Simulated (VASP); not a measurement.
# KMgF3 (Pm-3m) in VASP: further runs

Aim: see how the results for KMgF3 move with the level of theory and the settings. Levels: PBEsol, r2SCAN. Tasks: single point.

Program: VASP 6.6.1. These are calculated values, not measurements. Logs are shortened: lines on timing, memory, paths and dates and some standing lists are left out, and cuts for length are marked.

## (1) The cell of the first run

It takes space group Pm-3m (No. 221, cubic). Conventional cell: a = 3.991 Å, b = 3.991 Å, c = 3.991 Å, α = 90.00°, β = 90.00°, γ = 90.00°. K (site symmetry m-3m) has 12 F at 2.82 Å and 8 Mg at 3.46 Å within 3.7 Å. Mg (site symmetry m-3m) has 6 F at 2.00 Å within 2.6 Å. F (site symmetry 4/mmm) has 2 Mg at 2.00 Å within 2.6 Å.

## (2) Single point, PBEsol

Contents of INCAR:

```
ALGO = Normal ; EDIFF = 1E-6
ENCUT = 600 ; GGA = PS
GGA_COMPAT = F ; ISIF = 2
ISMEAR = -1 ; LASPH = T
LCHARG = F ; LREAL = F
LWAVE = F ; NBANDS = 24
NELM = 120 ; PREC = Accurate
SIGMA = 0.05
```

Contents of KPOINTS:

```
k-points
0
Gamma
  6 6 6
```

Contents of POSCAR:

```
KMgF3
1.0
    3.9912720000      0.0000000000      0.0000000000
    0.0000000000      3.9912720000      0.0000000000
    0.0000000000      0.0000000000      3.9912720000
K Mg F
1 1 3
Direct
    0.0000000000      0.0000000000      0.0000000000
    0.5000000000      0.5000000000      0.5000000000
    0.5000000000      0.5000000000      0.0000000000
    0.0000000000      0.5000000000      0.5000000000
    0.5000000000      0.0000000000      0.5000000000
```

Potentials or basis: VASP PAW PBE potentials, release 64 (K_sv, Mg, F).

Run with:

```bash
$ cat potpaw_PBE.64/K_sv/POTCAR potpaw_PBE.64/Mg/POTCAR potpaw_PBE.64/F/POTCAR > POTCAR
$ mpirun -np 1 vasp_std > vasp.out
```

OUTCAR:

```text
EDIFF = 1E-6
   ENCUT = 600
   GGA = PS
   ISIF = 2
   ISMEAR = -1
   LASPH = T
   LREAL = F
   NELM = 120
   PREC = Accurate

 ion  position               nearest neighbor table
   1  0.000  0.000  0.000-   3 2.82   4 2.82   5 2.82   4 2.82   5 2.82   3 2.82   4 2.82   4 2.82
                             3 2.82   5 2.82   5 2.82   3 2.82   2 3.46   2 3.46   2 3.46   2 3.46
   2  0.500  0.500  0.500-   3 2.00   4 2.00   5 2.00   3 2.00   5 2.00   4 2.00   1 3.46   1 3.46
                             1 3.46   1 3.46   1 3.46   1 3.46   1 3.46   1 3.46
   3  0.500  0.500  0.000-   2 2.00   2 2.00   1 2.82   1 2.82   1 2.82   1 2.82
   4  0.000  0.500  0.500-   2 2.00   2 2.00   1 2.82   1 2.82   1 2.82   1 2.82
   5  0.500  0.000  0.500-   2 2.00   2 2.00   1 2.82   1 2.82   1 2.82   1 2.82

  LATTYP: Found a simple cubic cell.
 ALAT       =     3.9912720000

  Lattice vectors:

 A1 = (   3.9912720000,   0.0000000000,   0.0000000000)
 A2 = (   0.0000000000,   3.9912720000,   0.0000000000)
 A3 = (   0.0000000000,   0.0000000000,   3.9912720000)

Analysis of symmetry for initial positions (statically):
=====================================================================
 Subroutine PRICEL returns:
 Original cell was already a primitive cell.

 Routine SETGRP: Setting up the symmetry group for a
 simple cubic supercell.

 Subroutine GETGRP returns: Found 48 space group operations
 (whereof 48 operations were pure point group operations)
 out of a pool of 48 trial point group operations.

The static configuration has the point symmetry O_h .

Analysis of symmetry for dynamics (positions and initial velocities):
=====================================================================
 Subroutine PRICEL returns:
 Original cell was already a primitive cell.

 Routine SETGRP: Setting up the symmetry group for a
 simple cubic supercell.

 Subroutine GETGRP returns: Found 48 space group operations
 (whereof 48 operations were pure point group operations)
 out of a pool of 48 trial point group operations.

The dynamic configuration has the point symmetry O_h .

 Subroutine INISYM returns: Found 48 space group operations
 (whereof 48 operations are pure point group operations),
 and found     1 'primitive' translations

----------------------------------------------------------------------------------------

                                     Primitive cell

  volume of cell :      63.5820

  direct lattice vectors                    reciprocal lattice vectors
     3.991272000  0.000000000  0.000000000     0.250546693  0.000000000  0.000000000
     0.000000000  3.991272000  0.000000000     0.000000000  0.250546693  0.000000000
     0.000000000  0.000000000  3.991272000     0.000000000  0.000000000  0.250546693

  length of vectors
     3.991272000  3.991272000  3.991272000     0.250546693  0.250546693  0.250546693

  position of ions in fractional coordinates (direct lattice)
     0.000000000  0.000000000  0.000000000
     0.500000000  0.500000000  0.500000000
     0.500000000  0.500000000  0.000000000
     0.000000000  0.500000000  0.500000000
     0.500000000  0.000000000  0.500000000

  ion indices of the primitive-cell ions
   primitive index   ion index
                 1           1
                 2           2
                 3           3
                 4           4
                 5           5

----------------------------------------------------------------------------------------

 KPOINTS: k-points

Automatic generation of k-mesh.
 Grid dimensions read from file:
 generate k-points for:    6    6    6

 Generating k-lattice:

  Cartesian coordinates                     Fractional coordinates (reciprocal lattice)
     0.041757782  0.000000000  0.000000000     0.166666667  0.000000000  0.000000000
     0.000000000  0.041757782  0.000000000     0.000000000  0.166666667  0.000000000
     0.000000000  0.000000000  0.041757782     0.000000000  0.000000000  0.166666667

  Length of vectors
     0.041757782  0.041757782  0.041757782

  Shift w.r.t. Gamma in fractional coordinates (k-lattice)
     0.000000000  0.000000000  0.000000000

 Subroutine IBZKPT returns following result:
 ===========================================

 Found     20 irreducible k-points:

 Following reciprocal coordinates:
            Coordinates               Weight
  0.000000  0.000000  0.000000      1.000000
  0.166667  0.000000  0.000000      6.000000
  0.333333  0.000000  0.000000      6.000000
  0.500000  0.000000  0.000000      3.000000
  0.166667  0.166667  0.000000     12.000000
  0.333333  0.166667  0.000000     24.000000
[... 12 lines left out ...]
  0.500000  0.500000  0.333333      6.000000
  0.500000  0.500000  0.500000      1.000000
   k-points           NKPTS =     20   k-points in BZ     NKDIM =     20   number of bands    NBANDS=     24
   number of dos      NEDOS =    301   number of ions     NIONS =      5
   total plane-waves  NPLWV =  32768
   dimension x,y,z NGX =    32 NGY =   32 NGZ =   32
   dimension x,y,z NGXF=    64 NGYF=   64 NGZF=   64
   ions per type =               1   1   3
   NGX,Y,Z   is equivalent  to a cutoff of  13.33, 13.33, 13.33 a.u.
   NGXF,Y,Z  is equivalent  to a cutoff of  26.66, 26.66, 26.66 a.u.
 SYSTEM =  unknown system
   PREC   = accura    normal or accurate (medium, high low for compatibility)
   ISTART =      0    job   : 0-new  1-cont  2-samecut
   ICHARG =      2    charge: 1-file 2-atom 10-const
   ISPIN  =      1    spin polarized calculation?
   LNONCOLLINEAR =      F non collinear calculations
   LSORBIT =      F    spin-orbit coupling
   LASPH  =      T    aspherical Exc in radial PAW
   ENCUT  =  600.0 eV  44.10 Ry    6.64 a.u.   7.97  7.97  7.97*2*pi/ulx,y,z
   NELM   =    120;   NELMIN=  2; NELMDL= -5     # of ELM steps
   EDIFF  = 0.1E-05   stopping-criterion for ELM
   LREAL  =      F    real-space projection
   EDIFFG = 0.1E-04   stopping-criterion for IOM
   NSW    =      0    number of steps for IOM
   IBRION =     -1    ionic relax: 0-MD 1-quasi-New 2-CG
   NFREE  =      0    steps in history (QN), initial steepest desc. (CG)
   ISIF   =      2    stress and relaxation
   ISYM   =      2    0-nonsym 1-usesym 2-fastsym
   POTIM  = 0.5000    time-step for ionic-motion
   TEBEG  =    0.0;   TEEND  =   0.0 temperature during run
   PSTRESS=    0.0 pullay stress
   NELECT =      32.0000    total number of electrons
   NUPDOWN=      -1.0000    fix difference up-down
   EMIN   =  10.00;   EMAX   =-10.00  energy-range for DOS
   EFERMI =   0.00;   METHOD = LEGACY
   ISMEAR =    -1;   SIGMA  =   0.05  broadening in eV -4-tet -1-fermi 0-gaus
   EFERMI_NEDOS =   21; number of points for ismear=-14 and -15
   IALGO  =     38    algorithm
   IMIX   =      4    mixing-type and parameters
     AMIX     =   0.40;   BMIX     =  1.00
     AMIX_MAG =   1.60;   BMIX_MAG =  1.00
  volume/ion in A,a.u.               =      12.72        85.81
  Fermi-wavevector in a.u.,A,eV,Ry     =   1.302207  2.460815 23.072000  1.695744
  Thomas-Fermi vector in A             =   2.433291
   LORBIT       =      0    0 simple, 1 ext, 2 COOP (PROOUT), +10 PAW based schemes
   GGA     = PS    functional components
   LHFCALC =     F    Hartree Fock is set to
   AEXX    =    0.0000 exact exchange contribution
   IVDW    =     0    specifies the selected vdW correction
   LEPSILON=     F    determine dielectric tensor
   LRPA    =     F    only Hartree local field effects (RPA)
 non-spin polarized calculation
  energy-cutoff  :      600.00
  volume of cell :       63.58
 maximum number of plane-waves:      2176
 NGX is ok and might be reduce to    32

 number of electron      32.0000014 magnetization

 Free energy of the ion-electron system (eV)
  ---------------------------------------------------
  ext. energy  EPLUGINS =         0.00000000
  ---------------------------------------------------
  free energy    TOTEN  =       -25.27039307 eV

  energy without entropy =      -25.27039307  energy(sigma->0) =      -25.27039307

 E-fermi :  -0.5669     XC(G=0):  -9.9235

 val. band max:       -1.7296166384   @ k =   0.5000   0.5000   0.5000
 cond. band min:       5.3652528681   @ k =   0.0000   0.0000   0.0000
 fundamental gap:      7.0948695065
 Fermi energy:        -0.5669349549

 k-point     1 :       0.0000    0.0000    0.0000
  band No.  band energies     occupation
      1     -27.2119      2.00000
      2     -21.7305      2.00000
      3     -21.0654      2.00000
      4     -21.0654      2.00000
      5     -10.7762      2.00000
      6     -10.7762      2.00000
[... 16 lines left out ...]
     23      12.0936      0.00000
     24      14.9469      0.00000

 k-point     2 :       0.1667    0.0000    0.0000
  band No.  band energies     occupation
      1     -27.2046      2.00000
      2     -21.7000      2.00000
      3     -21.1033      2.00000
      4     -21.0632      2.00000
      5     -10.7723      2.00000
      6     -10.7619      2.00000
[... 16 lines left out ...]
     23      12.0873      0.00000
     24      14.8439      0.00000

 k-point     3 :       0.3333    0.0000    0.0000
  band No.  band energies     occupation
      1     -27.1900      2.00000
      2     -21.6252      2.00000
      3     -21.1929      2.00000
      4     -21.0589      2.00000
      5     -10.7646      2.00000
      6     -10.7328      2.00000
[... 16 lines left out ...]
     23      12.0698      0.00000
     24      14.4841      0.00000
[... 406 lines left out ...]
 k-point    19 :       0.5000    0.5000    0.3333
  band No.  band energies     occupation
      1     -27.1512      2.00000
      2     -21.2647      2.00000
      3     -21.2567      2.00000
      4     -21.2567      2.00000
      5     -10.9399      2.00000
      6     -10.9399      2.00000
[... 16 lines left out ...]
     23      12.8168      0.00000
     24      12.8168      0.00000

 k-point    20 :       0.5000    0.5000    0.5000
  band No.  band energies     occupation
      1     -27.1477      2.00000
      2     -21.2514      2.00000
      3     -21.2514      2.00000
      4     -21.2514      2.00000
      5     -10.9685      2.00000
      6     -10.9685      2.00000
[... 16 lines left out ...]
     23      13.1826      0.00000
     24      13.1826      0.00000

------------------------ aborting loop because EDIFF is reached ----------------------------------------

  FORCE on cell =-STRESS in cart. coord.  units (eV):
  Direction    XX          YY          ZZ          XY          YZ          ZX
  --------------------------------------------------------------------------------------
  -------------------------------------------------------------------------------------
  Total       -0.1900497     -0.1900497     -0.1900497     -0.0000000      0.0000000     -0.0000000
  in kB       -4.7889882     -4.7889882     -4.7889882     -0.0000000      0.0000000     -0.0000000
  external PRESSURE =      -4.7889882 kB  Pullay stress =       0.0000000 kB

 VOLUME and BASIS-vectors are now :
 -----------------------------------------------------------------------------
  energy-cutoff  :      600.00
  volume of cell :       63.58
      direct lattice vectors                 reciprocal lattice vectors
     3.991272000  0.000000000  0.000000000     0.250546693  0.000000000  0.000000000
     0.000000000  3.991272000  0.000000000     0.000000000  0.250546693  0.000000000
     0.000000000  0.000000000  3.991272000     0.000000000  0.000000000  0.250546693

 POSITION                                       TOTAL-FORCE (eV/Angst)
 -----------------------------------------------------------------------------------
      0.00000      0.00000      0.00000         0.000000      0.000000      0.000000
      1.99564      1.99564      1.99564         0.000000      0.000000      0.000000
      1.99564      1.99564      0.00000         0.000000      0.000000      0.000000
      0.00000      1.99564      1.99564         0.000000      0.000000      0.000000
      1.99564      0.00000      1.99564         0.000000      0.000000      0.000000
 -----------------------------------------------------------------------------------
    total drift:                                0.000000     -0.000000     -0.000000

  FREE ENERGIE OF THE ION-ELECTRON SYSTEM (eV)
  ---------------------------------------------------
  free  energy   TOTEN  =       -25.2703930725 eV

  energy  without entropy=      -25.2703930725  energy(sigma->0) =      -25.27039307
```

Wall time 41 s (1 thread of Intel Xeon 8259CL, shared host); peak memory 0.2 GiB.

Results:

```yaml
Free_energy: -25.2704 eV
Pressure: -0.5 GPa
Band_gap_on_the_k_mesh: 7.09 eV (least direct gap 7.42 eV)
```

Levels at points of the mesh, in eV from the valence-band top:
```tsv
k point	band 13	band 14	band 15	band 16	band 17	band 18	band 19	band 20
(0.00, 0.00, 0.00)	-0.63	-0.32	-0.32	-0.32	7.09	9.94	9.94	12.13
(0.50, 0.00, 0.00)	-0.87	-0.87	-0.53	-0.53	9.93	10.25	11.00	12.72
(0.50, 0.50, 0.00)	-1.05	-0.90	-0.90	-0.02	10.79	11.56	12.41	12.41
(0.50, 0.50, 0.50)	-1.12	0.00	0.00	0.00	10.29	10.29	10.29	13.77
```

Caveat: the PAW data sets were made with another functional, which shifts forces and pressure a little.

## (3) Single point, r2SCAN

POSCAR is that of step 2.

Contents of INCAR.step1:

```
PREC     = Accurate       # precision mode
ENCUT    = 660            # plane-wave cutoff, eV
ISMEAR   = -1             # smearing method
SIGMA    = 0.05           # smearing width, eV
LREAL    = False          # projectors in reciprocal space
LASPH    = True           # aspherical terms in the spheres
NELM     = 120            # most SCF steps
NBANDS   = 24             # bands
GGA      = PE             # functional
ALGO     = Normal         # electronic algorithm
EDIFF    = 1E-5           # SCF threshold, eV
LWAVE    = True           # write WAVECAR
LCHARG   = False          # write CHGCAR
GGA_COMPAT= False
```

Contents of INCAR.step2:

```
PREC     = Accurate       # precision mode
ENCUT    = 660            # plane-wave cutoff, eV
EDIFF    = 1E-6           # SCF threshold, eV
ISMEAR   = -1             # smearing method
SIGMA    = 0.05           # smearing width, eV
LREAL    = False          # projectors in reciprocal space
LASPH    = True           # aspherical terms in the spheres
NELM     = 120            # most SCF steps
ALGO     = Normal         # electronic algorithm
ISIF     = 2              # what is computed and relaxed
LWAVE    = False          # write WAVECAR
LCHARG   = False          # write CHGCAR
METAGGA  = R2SCAN         # meta-GGA
LMIXTAU  = True         
NBANDS   = 24             # bands
ISTART   = 1            
GGA_COMPAT= False
```

Contents of KPOINTS:

```
Automatic mesh
0
Gamma
  6 6 6
```

Potentials or basis: VASP PAW PBE potentials, release 64 (K_sv, Mg, F).

Run with:

```bash
$ cat potpaw_PBE.64/K_sv/POTCAR potpaw_PBE.64/Mg/POTCAR potpaw_PBE.64/F/POTCAR > POTCAR
$ cp INCAR.step1 INCAR
$ mpirun -np 1 vasp_std > vasp.out
$ cp INCAR.step2 INCAR
$ mpirun -np 1 vasp_std > vasp.out
```

Wall time 4.3 min (1 thread of Intel Xeon 8259CL, shared host); peak memory 0.24 GiB.

Results (log left out):

* Free energy: -37.4322 eV
* Pressure: -1.4 GPa
* Band gap on the k mesh: 8.22 eV (least direct gap 8.54 eV)

Levels at points of the mesh, in eV from the valence-band top:
```
           k point  band 12  band 13  band 14  band 15  band 16  band 17  band 18  band 19  band 20  band 21
(0.00, 0.00, 0.00)    -0.63    -0.63    -0.32    -0.32    -0.32     8.22    10.84    10.84    13.17    13.17
(0.50, 0.00, 0.00)    -0.86    -0.86    -0.86    -0.53    -0.53    10.99    11.43    11.89    13.76    13.76
(0.50, 0.50, 0.00)    -1.03    -1.03    -0.89    -0.89    -0.02    11.86    12.54    13.62    13.62    13.77
(0.50, 0.50, 0.50)    -1.11    -1.11     0.00     0.00     0.00    11.37    11.37    11.37    15.00    15.00
```

Caveat: the PAW data sets were made with another functional, which shifts forces and pressure a little. A k mesh can miss the band edges.
